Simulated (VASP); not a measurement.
# Cr (P6_3/mmc) in VASP: notebook, part 2 of 2

VASP 6.6.1. Earlier steps stand in the parts before.

### Step 3. Single point, LDA, collinear spin, ferromagnetic start

INCAR

```
SYSTEM = Cr
PREC     = Accurate       ! precision mode
ENCUT    = 520            ! plane-wave cutoff, eV
EDIFF    = 1E-6           ! SCF threshold, eV
ISMEAR   = -1             ! smearing method
SIGMA    = 0.03           ! smearing width, eV
LREAL    = .False.        ! projectors in reciprocal space
LASPH    = .True.         ! aspherical terms in the spheres
NELM     = 150            ! most SCF steps
ALGO     = Normal         ! electronic algorithm
ISIF     = 2              ! what is computed and relaxed
LWAVE    = .False.        ! write WAVECAR
LCHARG   = .False.        ! write CHGCAR
ISPIN    = 2              ! spin polarisation
MAGMOM   = 3 3 3 3        ! initial moments
LORBIT   = 11             ! projections on sites
LMAXMIX  = 4              ! l up to which the mixer works
GGA      = CA             ! functional
NBANDS   = 36             ! bands
```

KPOINTS

```
Automatic mesh
0
Gamma
  6 10 6
  0 0 0
```

POSCAR

```
Cr
1.0
    0.0000000000      0.0000000000      4.4100000000
    2.7140000000      0.0000000000      0.0000000000
    0.0000000000      4.7007858918      0.0000000000
Cr
4
Direct
    0.2500000000      1.0000000000      0.3333333334
    0.2500000000      0.5000000000      0.8333333334
    0.7500000000      0.5000000000      0.1666666666
    0.7500000000      0.0000000000      0.6666666666
```

Potentials or basis: VASP PAW LDA potentials, release 64 (Cr_pv).

Started as:

```console
cat potpaw_LDA.64/Cr_pv/POTCAR > POTCAR
mpirun -np 1 vasp_std > vasp.out
```

OUTCAR:

```text
SYSTEM = Cr
   PREC = Accurate
   ENCUT = 520
   EDIFF = 1E-6
   ISMEAR = -1
   LREAL = .False.
   LASPH = .True.
   NELM = 150
   ISIF = 2
   ISPIN = 2
   LORBIT = 11
   GGA = CA

 ion  position               nearest neighbor table
   1  0.250  0.000  0.333-   4 2.71   4 2.71   3 2.71   3 2.71   3 2.71   3 2.71   2 2.71   2 2.71
                             2 2.71   2 2.71
   2  0.250  0.500  0.833-   3 2.71   3 2.71   4 2.71   4 2.71   4 2.71   4 2.71   1 2.71   1 2.71
                             1 2.71   1 2.71
   3  0.750  0.500  0.167-   2 2.71   2 2.71   1 2.71   1 2.71   1 2.71   1 2.71   4 2.71   4 2.71
                             4 2.71   4 2.71
   4  0.750  0.000  0.667-   1 2.71   1 2.71   2 2.71   2 2.71   2 2.71   2 2.71   3 2.71   3 2.71
                             3 2.71   3 2.71

  LATTYP: Found a simple orthorhombic cell.
 ALAT       =     2.7140000000
 B/A-ratio  =     1.6249078850
 C/A-ratio  =     1.7320508076

  Lattice vectors:

 A1 = (  -2.7140000000,   0.0000000000,   0.0000000000)
 A2 = (   0.0000000000,   0.0000000000,   4.4100000000)
[... 2118 lines left out ...]
  Direction    XX          YY          ZZ          XY          YZ          ZX
  --------------------------------------------------------------------------------------
  -------------------------------------------------------------------------------------
  Total      -14.7138670    -14.7844189    -11.7332196      0.0000000     -0.0000000      0.0000000
  in kB     -419.0043246   -421.0134193   -334.1249267      0.0000000     -0.0000000      0.0000000
  external PRESSURE =    -391.3808902 kB  Pullay stress =       0.0000000 kB

 VOLUME and BASIS-vectors are now :
 -----------------------------------------------------------------------------
  energy-cutoff  :      520.00
  volume of cell :       56.26
      direct lattice vectors                 reciprocal lattice vectors
     0.000000000  0.000000000  4.410000000     0.000000000  0.000000000  0.226757370
     2.714000000  0.000000000  0.000000000     0.368459838  0.000000000  0.000000000
     0.000000000  4.700785892  0.000000000     0.000000000  0.212730387  0.000000000

 POSITION                                       TOTAL-FORCE (eV/Angst)
 -----------------------------------------------------------------------------------
      0.00000      1.56693      1.10250         0.000000     -0.010991     -0.000000
      1.35700      3.91732      1.10250        -0.000000     -0.010991      0.000000
      1.35700      0.78346      3.30750         0.000000      0.010991     -0.000000
      0.00000      3.13386      3.30750        -0.000000      0.010991     -0.000000
 -----------------------------------------------------------------------------------
    total drift:                               -0.000000      0.000000      0.000000

  FREE ENERGIE OF THE ION-ELECTRON SYSTEM (eV)
  ---------------------------------------------------
  free  energy   TOTEN  =       -38.9079081561 eV

  energy  without entropy=      -38.8752419423  energy(sigma->0) =      -38.89157505

 total charge

# of ion       s       p       d       tot
------------------------------------------
    1        0.378   6.272   4.079  10.729
    2        0.378   6.272   4.079  10.729
    3        0.378   6.272   4.079  10.729
    4        0.378   6.272   4.079  10.729
--------------------------------------------------
tot          1.510  25.088  16.316  42.915

 magnetization (x)

# of ion       s       p       d       tot
------------------------------------------
    1        0.000   0.002   0.070   0.073
    2        0.000   0.002   0.070   0.073
    3        0.000   0.002   0.070   0.073
    4        0.000   0.002   0.070   0.073
--------------------------------------------------
tot          0.001   0.008   0.281   0.291
```

stdout:

```text
POSCAR found type information on POSCAR Cr
 POSCAR found :  1 types and       4 ions
 scaLAPACK will be used
 LDA part: xc-table for (Slater(with rela. corr.)+CA(PZ))
 , standard interpolation
 POSCAR, INCAR and KPOINTS ok, starting setup
 FFT: planning ... GRIDC
 FFT: planning ... GRID_SOFT
 FFT: planning ... GRID
 WAVECAR not read
 entering main loop
```

Wall time 17 min (1 thread of AMD EPYC (Zen 3), shared host); peak memory 0.31 GiB.

What came out:

```yaml
Free_energy: -38.9079 eV
Pressure: -39.1 GPa
Largest_force: 0.011 eV/Å
Net_moment: 0.31 μB per cell
Site_moments: Cr +0.07 μB
Valence_electrons_inside_the_program's_atomic_spheres: Cr 10.73
```

Forces in eV/Å, atoms in the order of the input:
```
Cr   0.000 -0.011  0.000
Cr   0.000 -0.011  0.000
Cr   0.000  0.011  0.000
Cr   0.000  0.011  0.000
```

Stress tensor (GPa, compression positive):
```
-41.90   0.00   0.00
  0.00 -42.10   0.00
  0.00   0.00 -33.41
```

Caveat: the stress differs along the axes, from -42 to -33 GPa.
